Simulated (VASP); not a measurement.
Set up this calculation in VASP 6.6.1, as the native input.

```
Task                   : relaxation of cell and atoms
Functional             : PBE
Potentials or basis    : VASP PAW PBE potentials, release 64 (As)
Cutoff                 : 600 eV
k mesh                 : 12 × 12 × 12
Occupations            : gaussian, width 0.1 eV
Spin                   : no spin polarisation
Dipole correction      : no
Further INCAR settings : ALGO = Normal; EDIFF = 1e-07; IBRION = 2; EDIFFG = -0.01; NSW = 80; ISIF = 3
```

The structure of As lies in POSCAR:

```
As
1.0
    3.6838407415      0.0000000000      0.0000000000
   -1.8419203707      3.1902996656      0.0000000000
    0.0000000000      0.0000000000      3.5579596027
As
2
Direct
    0.6666666667      0.3333333333      0.2500000000
    0.3333333333      0.6666666667      0.7500000000
```

This isn't the form of As at room conditions, which is rhombohedral.

One way to write it, as run:

INCAR

```
SYSTEM = As
  PREC = Accurate
  ENCUT = 600
  EDIFF = 1E-7
  ISMEAR = 0
  SIGMA = 0.1
  LREAL = .False.
  LASPH = .True.
  NELM = 80
  ALGO = Normal
  ISIF = 3
  LWAVE = .False.
  LCHARG = .False.
  GGA = PE
  IBRION = 2
  NSW = 80
  EDIFFG = -0.01
```

KPOINTS

```
regular mesh
0
Gamma
  12 12 12
  0 0 0
```

Potentials or basis: VASP PAW PBE potentials, release 64 (As).

Launch:

```console
$ cat potpaw_PBE.64/As/POTCAR > POTCAR
$ mpirun -np 1 vasp_std > vasp.out
```

It gave:

| Property | Result |
| --- | --- |
| Relaxed volume | 20.78 Å³/atom |
| Relaxed cell | a = 3.670 Å, b = 3.670 Å, c = 3.564 Å, α = 90.00°, β = 90.00°, γ = 120.00° |
| Space group after relaxing (to 0.1 Å) | P6_3/mmc (No. 194) |
| Energy gained by relaxing | 0.3 meV/atom |
| Ionic steps | 4 |
| Pressure after relaxing | 0.0 GPa |
| Band gap on the k mesh | zero (bands 5 and 6 overlap by 3.68 eV) |

Wall time 83 s on 1 thread of Intel(R) Xeon(R) Platinum 8488C (Sapphire Rapids) (shared host), peak memory 0.2 GiB.
